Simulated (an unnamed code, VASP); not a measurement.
## MgS in VASP and in the unnamed code

File INCAR:

```
ALGO     = Normal         # electronic algorithm
EDIFF    = 1E-6           # SCF threshold, eV
ENCUT    = 600            # plane-wave cutoff, eV
GGA      = PE             # functional
GGA_COMPAT= False        
ISIF     = 2              # what is computed and relaxed
ISMEAR   = -1             # smearing method
LASPH    = True           # aspherical terms in the spheres
LCHARG   = False          # write CHGCAR
LDAU     = True           # DFT+U
LDAUJ    = 0 0          
LDAUL    = -1 1           # shell
LDAUPRINT= 1            
LDAUTYPE = 2            
LDAUU    = 0 5.9          # U, eV
LREAL    = False          # projectors in reciprocal space
LWAVE    = False          # write WAVECAR
NBANDS   = 16             # bands
NELM     = 200            # most SCF steps
PREC     = Accurate       # precision mode
SIGMA    = 0.13605693122994 # smearing width, eV
```

File KPOINTS:

```
k-points
0
Gamma
  6 6 2
```

The input POSCAR:

```
MgS
1.0
    4.0346224068      0.0000000000      0.0000000000
   -2.0173112034      3.4940854990      0.0000000000
    0.0000000000      0.0000000000      6.4322941800
Mg S
2 2
Direct
    0.6666666667      0.3333333333      0.4957548500
    0.3333333333      0.6666666667      0.9957548500
    0.3333333333      0.6666666667      0.3792441500
    0.6666666667      0.3333333333      0.8792441500
```

Input for the unnamed code:

```yaml
crystal:
  lattice:
    - [4.0346224068, 0.0, 0.0]
    - [-2.0173112034, 3.494085499, 0.0]
    - [0.0, 0.0, 6.43229418]
  atoms:
    - { symbol: Mg, position: [0.6666666667, 0.3333333333, 0.49575485] }
    - { symbol: Mg, position: [0.3333333333, 0.6666666667, 0.99575485] }
    - { symbol: S, position: [0.3333333333, 0.6666666667, 0.37924415] }
    - { symbol: S, position: [0.6666666667, 0.3333333333, 0.87924415] }
basis:
  ecutwfc: 420
kpoints:
  mp_grid: { grid: [6, 6, 2] }
hamiltonian:
  xc: pbe
  hubbard: { sites: [{ species: S, l: p, u_eff: 5.9 }] }
scf:
  occupations: { method: fermi_dirac, width: "0.01 Ry" }
output:
  forces: true
  stress: true
  eigenvalues: true
```

Alike in both runs: task single point; functional PBE; k mesh 6 × 6 × 2; no spin polarisation; Hubbard terms S p U = 5.9 eV.

|  | VASP | unnamed code |
| --- | --- | --- |
| version | VASP 6.6.1 | unnamed code |
| potentials or method | VASP PAW PBE potentials, release 64 (Mg, S) | scalar-relativistic, plane waves, PAW |
| plane-wave cutoff (eV) | 600 | 420 |
| occupations | fermi-dirac, width 0.136057 eV | fermi-dirac |
| valence electrons in the cell | 16 | 32 |

The unnamed code gave:

```
gap on the k mesh at the Fermi level (eV)                     : 5.78
least direct gap on the mesh (eV)                             : 5.78
pressure (GPa)                                                : -1.2
traceless stress, the component that is largest in VASP (GPa) : -0.17
rms of the force components (eV/Å)                            : 0.021
```

Q: Estimate VASP's values.

A: gap on the k mesh at the Fermi level (eV): 3.25; least direct gap on the mesh (eV): 3.25; pressure (GPa): 1.8; traceless stress, the component that is largest in VASP (GPa): -0.20; rms of the force components (eV/Å): 0.028.

The programs project onto different local orbitals, so the same U acts differently, and such runs can settle in different states. Atom by atom the forces differ by 0.007 eV/Å (rms over components). VASP's potentials hold 16 valence electrons a cell and the unnamed code's 32, so a difference there can come from the potentials and not from the codes.

The k mesh is coarse, so the values compare programs but aren't converged.

Time and hardware:

- unnamed code: 5.3 s of wall time on 1 thread (processor not recorded), started by `dft run input.yaml --threads 1 --pin off --max-ram 1331MiB --backend cpu --events-out ev --progress --plain --runs-dir out`.

Each run was timed once on a shared host, so it is rough. A time includes anything else that the run computed. The unnamed code was a development build.
